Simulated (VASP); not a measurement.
# AlNi3 (R-3m) in VASP: a series of runs

Runs on AlNi3. Level: PBEsol. Tasks: single point.

Everything below comes from runs of VASP 6.6.1. Logs are shortened: lines on timing, memory, paths and dates and some standing lists are left out, and cuts for length are marked.

### 1 The cell of the first run

Symmetry: R-3m, No. 166, trigonal system. Conventional cell: a = 3.783 Å, b = 3.783 Å, c = 11.116 Å, α = 90.00°, β = 90.00°, γ = 120.00°. Al (site symmetry -3m) has 14 Ni at 2.37 to 2.86 Å within 3.1 Å. Ni (site symmetry 3m) has 4 Al at 2.37 to 2.78 Å and 10 Ni at 2.37 to 2.86 Å within 3.1 Å. Ni (site symmetry -3m) has 8 Ni at 2.37 to 2.78 Å and 6 Al at 2.86 Å within 3.1 Å.

### 2 Single point, PBEsol (11.48 Å³/atom)

Contents of INCAR:

```
ALGO = Fast
EDIFF = 1E-7
ENCUT = 520
GGA = PS
ISIF = 2
ISMEAR = 0
LASPH = T
LCHARG = F
LREAL = F
LWAVE = F
NBANDS = 24
NELM = 100
PREC = Accurate
SIGMA = 0.15
```

Contents of KPOINTS:

```
k-points
0
Gamma
  14 14 14
```

Contents of POSCAR:

```
AlNi3
1.0
    0.3559641857      3.0310457418      3.0310457418
    3.0310457418      0.3559641857      3.0310457418
    3.0310457418      3.0310457418      0.3559641857
Al Ni
1 3
Direct
    0.5000000000      0.5000000000      0.5000000000
    0.2500000000      0.2500000000      0.2500000000
    0.0000000000      0.0000000000      0.0000000000
    0.7500000000      0.7500000000      0.7500000000
```

Potentials or basis: VASP PAW PBE potentials, release 64 (Al, Ni).

On the command line:

```bash
$ cat potpaw_PBE.64/Al/POTCAR potpaw_PBE.64/Ni/POTCAR > POTCAR
$ mpirun -np 1 vasp_std > vasp.out
```

OUTCAR:

```text
EDIFF = 1E-7
   ENCUT = 520
   GGA = PS
   ISIF = 2
   ISMEAR = 0
   LASPH = T
   LREAL = F
   NELM = 100
   PREC = Accurate

 ion  position               nearest neighbor table
   1  0.500  0.500  0.500-   2 2.37   2 2.37   2 2.37   4 2.37   4 2.37   4 2.37   4 2.78   2 2.78
                             3 2.86   3 2.86   3 2.86   3 2.86   3 2.86   3 2.86
   2  0.250  0.250  0.250-   3 2.37   3 2.37   3 2.37   1 2.37   1 2.37   1 2.37   3 2.78   1 2.78
                             4 2.86   4 2.86   4 2.86   4 2.86   4 2.86   4 2.86
   3  0.000  0.000  0.000-   4 2.37   4 2.37   4 2.37   2 2.37   2 2.37   2 2.37   4 2.78   2 2.78
                             1 2.86   1 2.86   1 2.86   1 2.86   1 2.86   1 2.86
   4  0.750  0.750  0.750-   1 2.37   1 2.37   1 2.37   3 2.37   3 2.37   3 2.37   3 2.78   1 2.78
                             2 2.86   2 2.86   2 2.86   2 2.86   2 2.86   2 2.86

  LATTYP: Found a trigonal (rhomboedric) cell.
 ALAT       =     4.3013006265
 COS(alpha) =     0.6132106929

  Lattice vectors:

 A1 = (   0.3559641857,   3.0310457418,   3.0310457418)
 A2 = (   3.0310457418,   0.3559641857,   3.0310457418)
 A3 = (   3.0310457418,   3.0310457418,   0.3559641857)

Analysis of symmetry for initial positions (statically):
=====================================================================
 Subroutine PRICEL returns:
 Original cell was already a primitive cell.

 Routine SETGRP: Setting up the symmetry group for a
 trigonal (rhombohedral) supercell.

 Subroutine GETGRP returns: Found 12 space group operations
 (whereof 12 operations were pure point group operations)
 out of a pool of 12 trial point group operations.

The static configuration has the point symmetry D_3d.

Analysis of symmetry for dynamics (positions and initial velocities):
=====================================================================
 Subroutine PRICEL returns:
 Original cell was already a primitive cell.

 Routine SETGRP: Setting up the symmetry group for a
 trigonal (rhombohedral) supercell.

 Subroutine GETGRP returns: Found 12 space group operations
 (whereof 12 operations were pure point group operations)
 out of a pool of 12 trial point group operations.

The dynamic configuration has the point symmetry D_3d.

 Subroutine INISYM returns: Found 12 space group operations
 (whereof 12 operations are pure point group operations),
 and found     1 'primitive' translations

----------------------------------------------------------------------------------------

                                     Primitive cell

  volume of cell :      45.9280

  direct lattice vectors                    reciprocal lattice vectors
     0.355964186  3.031045742  3.031045742    -0.197276776  0.176543602  0.176543602
     3.031045742  0.355964186  3.031045742     0.176543602 -0.197276776  0.176543602
     3.031045742  3.031045742  0.355964186     0.176543602  0.176543602 -0.197276776

  length of vectors
     4.301300626  4.301300626  4.301300626     0.318203415  0.318203415  0.318203415

  position of ions in fractional coordinates (direct lattice)
     0.500000000  0.500000000  0.500000000
     0.250000000  0.250000000  0.250000000
     0.000000000  0.000000000  0.000000000
     0.750000000  0.750000000  0.750000000

  ion indices of the primitive-cell ions
   primitive index   ion index
                 1           1
                 2           2
                 3           3
                 4           4

----------------------------------------------------------------------------------------

 KPOINTS: k-points

Automatic generation of k-mesh.
 Grid dimensions read from file:
 generate k-points for:   14   14   14

 Generating k-lattice:

  Cartesian coordinates                     Fractional coordinates (reciprocal lattice)
    -0.014091198  0.012610257  0.012610257     0.071428571 -0.000000000 -0.000000000
     0.012610257 -0.014091198  0.012610257    -0.000000000  0.071428571 -0.000000000
     0.012610257  0.012610257 -0.014091198    -0.000000000 -0.000000000  0.071428571

  Length of vectors
     0.022728815  0.022728815  0.022728815

  Shift w.r.t. Gamma in fractional coordinates (k-lattice)
     0.000000000  0.000000000  0.000000000

 Subroutine IBZKPT returns following result:
 ===========================================

 Found    288 irreducible k-points:

 Following reciprocal coordinates:
            Coordinates               Weight
  0.000000  0.000000  0.000000      1.000000
  0.071429  0.000000  0.000000      6.000000
  0.142857  0.000000  0.000000      6.000000
  0.214286 -0.000000 -0.000000      6.000000
  0.285714  0.000000  0.000000      6.000000
  0.357143  0.000000  0.000000      6.000000
[... 16 lines left out ...]
  0.214286  0.142857  0.000000     12.000000
  0.285714  0.142857 -0.000000     12.000000
 [... further k-points ...]
   k-points           NKPTS =    288   k-points in BZ     NKDIM =    288   number of bands    NBANDS=     24
   number of dos      NEDOS =    301   number of ions     NIONS =      4
   total plane-waves  NPLWV =  32768
   dimension x,y,z NGX =    32 NGY =   32 NGZ =   32
   dimension x,y,z NGXF=    64 NGYF=   64 NGZF=   64
   ions per type =               1   3
   NGX,Y,Z   is equivalent  to a cutoff of  12.37, 12.37, 12.37 a.u.
   NGXF,Y,Z  is equivalent  to a cutoff of  24.74, 24.74, 24.74 a.u.
 SYSTEM =  unknown system
   PREC   = accura    normal or accurate (medium, high low for compatibility)
   ISTART =      0    job   : 0-new  1-cont  2-samecut
   ICHARG =      2    charge: 1-file 2-atom 10-const
   ISPIN  =      1    spin polarized calculation?
   LNONCOLLINEAR =      F non collinear calculations
   LSORBIT =      F    spin-orbit coupling
   LASPH  =      T    aspherical Exc in radial PAW
   ENCUT  =  520.0 eV  38.22 Ry    6.18 a.u.   8.00  8.00  8.00*2*pi/ulx,y,z
   NELM   =    100;   NELMIN=  2; NELMDL= -5     # of ELM steps
   EDIFF  = 0.1E-06   stopping-criterion for ELM
   LREAL  =      F    real-space projection
   EDIFFG = 0.1E-05   stopping-criterion for IOM
   NSW    =      0    number of steps for IOM
   IBRION =     -1    ionic relax: 0-MD 1-quasi-New 2-CG
   NFREE  =      0    steps in history (QN), initial steepest desc. (CG)
   ISIF   =      2    stress and relaxation
   ISYM   =      2    0-nonsym 1-usesym 2-fastsym
   POTIM  = 0.5000    time-step for ionic-motion
   TEBEG  =    0.0;   TEEND  =   0.0 temperature during run
   PSTRESS=    0.0 pullay stress
   NELECT =      33.0000    total number of electrons
   NUPDOWN=      -1.0000    fix difference up-down
   EMIN   =  10.00;   EMAX   =-10.00  energy-range for DOS
   EFERMI =   0.00;   METHOD = LEGACY
   ISMEAR =     0;   SIGMA  =   0.15  broadening in eV -4-tet -1-fermi 0-gaus
   EFERMI_NEDOS =   21; number of points for ismear=-14 and -15
   IALGO  =     68    algorithm
   IMIX   =      4    mixing-type and parameters
     AMIX     =   0.40;   BMIX     =  1.00
     AMIX_MAG =   1.60;   BMIX_MAG =  1.00
  volume/ion in A,a.u.               =      11.48        77.48
  Fermi-wavevector in a.u.,A,eV,Ry     =   1.466291  2.770889 29.252670  2.150011
  Thomas-Fermi vector in A             =   2.582046
   LORBIT       =      0    0 simple, 1 ext, 2 COOP (PROOUT), +10 PAW based schemes
   GGA     = PS    functional components
   LHFCALC =     F    Hartree Fock is set to
   AEXX    =    0.0000 exact exchange contribution
   IVDW    =     0    specifies the selected vdW correction
   LEPSILON=     F    determine dielectric tensor
   LRPA    =     F    only Hartree local field effects (RPA)
 non-spin polarized calculation
 RMM-DIIS sequential band-by-band and
 Gauss-broadening in eV      SIGMA  =   0.15
  energy-cutoff  :      520.00
  volume of cell :       45.93
 maximum number of plane-waves:      1251
   NGX = 15   NGY = 15   NGZ = 15

 number of electron      32.9999998 magnetization

 Free energy of the ion-electron system (eV)
  ---------------------------------------------------
  ext. energy  EPLUGINS =         0.00000000
  ---------------------------------------------------
  free energy    TOTEN  =       -23.38672617 eV

  energy without entropy =      -23.35304786  energy(sigma->0) =      -23.36988701

 E-fermi :   9.2121     XC(G=0): -12.7140

 val. band max:        9.2088265057   @ k =   0.5000   0.4286   0.0000
 cond. band min:       9.2143657303   @ k =  -0.0714   0.4286   0.0714
 fundamental gap:      0.0055392246
 Fermi energy:         9.2120955881

 k-point     1 :       0.0000    0.0000    0.0000
  band No.  band energies     occupation
      1      -0.6804      2.00000
      2       5.5958      2.00000
      3       5.8353      2.00000
      4       5.8353      2.00000
      5       6.0757      2.00000
      6       6.0757      2.00000
[... 16 lines left out ...]
     23      17.0901      0.00000
     24      17.9881      0.00000

 k-point     2 :       0.0714    0.0000    0.0000
  band No.  band energies     occupation
      1      -0.5998      2.00000
      2       5.5697      2.00000
      3       5.8310      2.00000
      4       5.8689      2.00000
      5       6.0469      2.00000
      6       6.1321      2.00000
[... 16 lines left out ...]
     23      17.1505      0.00000
     24      17.7540      0.00000

 k-point     3 :       0.1429    0.0000    0.0000
  band No.  band energies     occupation
      1      -0.3595      2.00000
      2       5.5272      2.00000
      3       5.8405      2.00000
      4       5.8445      2.00000
      5       6.0696      2.00000
      6       6.2676      2.00000
[... 16 lines left out ...]
     23      16.6435      0.00000
     24      17.6284      0.00000

 k-point     4 :       0.2143   -0.0000   -0.0000
  band No.  band energies     occupation
      1       0.0351      2.00000
      2       5.4946      2.00000
      3       5.6702      2.00000
      4       5.8983      2.00000
      5       6.1879      2.00000
      6       6.4347      2.00000
[... 16 lines left out ...]
     23      15.9942      0.00000
     24      17.5715      0.00000

 k-point     5 :       0.2857    0.0000    0.0000
  band No.  band energies     occupation
      1       0.5746      2.00000
      2       5.3029      2.00000
      3       5.4956      2.00000
      4       5.9913      2.00000
      5       6.3131      2.00000
      6       6.5758      2.00000
[... 16 lines left out ...]
     23      15.8875      0.00000
     24      17.5108      0.00000

 k-point     6 :       0.3571    0.0000    0.0000
  band No.  band energies     occupation
      1       1.2436      2.00000
      2       4.6778      2.00000
      3       5.4839      2.00000
      4       6.1066      2.00000
      5       6.4059      2.00000
      6       6.5519      2.00000
[... 16 lines left out ...]
     23      16.6485      0.00000
     24      17.5140      0.00000
[... 379 lines left out ...]
 k-point    21 :      -0.0714    0.0714    0.0000
  band No.  band energies     occupation
      1      -0.4581      2.00000
      2       5.5460      2.00000
      3       5.8072      2.00000
      4       5.9211      2.00000
      5       6.0502      2.00000
      6       6.1902      2.00000
[... 16 lines left out ...]
     23      17.0113      0.00000
     24      17.1164      0.00000

 k-point    22 :       0.1429    0.1429   -0.0000
  band No.  band energies     occupation
      1      -0.2845      2.00000
      2       5.3448      2.00000
      3       5.8850      2.00000
      4       5.9670      2.00000
      5       6.1280      2.00000
      6       6.1801      2.00000
[... 16 lines left out ...]
     23      16.7419      0.00000
     24      18.0561      0.00000

 k-point    23 :       0.2143    0.1429    0.0000
  band No.  band energies     occupation
      1      -0.0108      2.00000
      2       5.2306      2.00000
      3       5.8919      2.00000
      4       6.0002      2.00000
      5       6.1709      2.00000
      6       6.2913      2.00000
[... 16 lines left out ...]
     23      16.8185      0.00000
     24      18.0106      0.00000

 k-point    24 :       0.2857    0.1429   -0.0000
  band No.  band energies     occupation
      1       0.4127      2.00000
      2       5.1319      2.00000
      3       5.8174      2.00000
      4       6.0294      2.00000
      5       6.2412      2.00000
      6       6.3820      2.00000
[... 16 lines left out ...]
     23      16.8634      0.00000
     24      17.7155      0.00000

 [... further k-points ...]

------------------------ aborting loop because EDIFF is reached ----------------------------------------

  FORCE on cell =-STRESS in cart. coord.  units (eV):
  Direction    XX          YY          ZZ          XY          YZ          ZX
  --------------------------------------------------------------------------------------
  -------------------------------------------------------------------------------------
  Total       -0.7903757     -0.7903757     -0.7903757     -3.0523053     -3.0523053     -3.0523053
  in kB      -27.5718962    -27.5718962    -27.5718962   -106.4782788   -106.4782788   -106.4782788
  external PRESSURE =     -27.5718962 kB  Pullay stress =       0.0000000 kB

 VOLUME and BASIS-vectors are now :
 -----------------------------------------------------------------------------
  energy-cutoff  :      520.00
  volume of cell :       45.93
      direct lattice vectors                 reciprocal lattice vectors
     0.355964186  3.031045742  3.031045742    -0.197276776  0.176543602  0.176543602
     3.031045742  0.355964186  3.031045742     0.176543602 -0.197276776  0.176543602
     3.031045742  3.031045742  0.355964186     0.176543602  0.176543602 -0.197276776

 POSITION                                       TOTAL-FORCE (eV/Angst)
 -----------------------------------------------------------------------------------
      3.20903      3.20903      3.20903         0.000000      0.000000     -0.000000
      1.60451      1.60451      1.60451        -0.043646     -0.043646     -0.043646
      0.00000      0.00000      0.00000        -0.000000      0.000000     -0.000000
      4.81354      4.81354      4.81354         0.043646      0.043646      0.043646
 -----------------------------------------------------------------------------------
    total drift:                                0.000000     -0.000000      0.000000

  FREE ENERGIE OF THE ION-ELECTRON SYSTEM (eV)
  ---------------------------------------------------
  free  energy   TOTEN  =       -23.3867261679 eV

  energy  without entropy=      -23.3530478553  energy(sigma->0) =      -23.36988701
```

Run time: 4.7 min. Hardware: 1 thread of Oxide Virtual Turin-like, shared host; peak memory 0.35 GiB.

Results:

```
Free energy            : -23.3867 eV
Pressure               : -2.8 GPa
Largest force          : 0.076 eV/Å
Band gap on the k mesh : zero (an odd number of electrons rules out a gap without spin polarisation)
```

Forces on the atoms (eV/Å):
```
Al   0.000  0.000  0.000
Ni  -0.044 -0.044 -0.044
Ni   0.000  0.000  0.000
Ni   0.044  0.044  0.044
```

Caveat: the PAW data sets were made with another functional, which shifts forces and pressure a little.

(Part 1 of 2 ends here.)
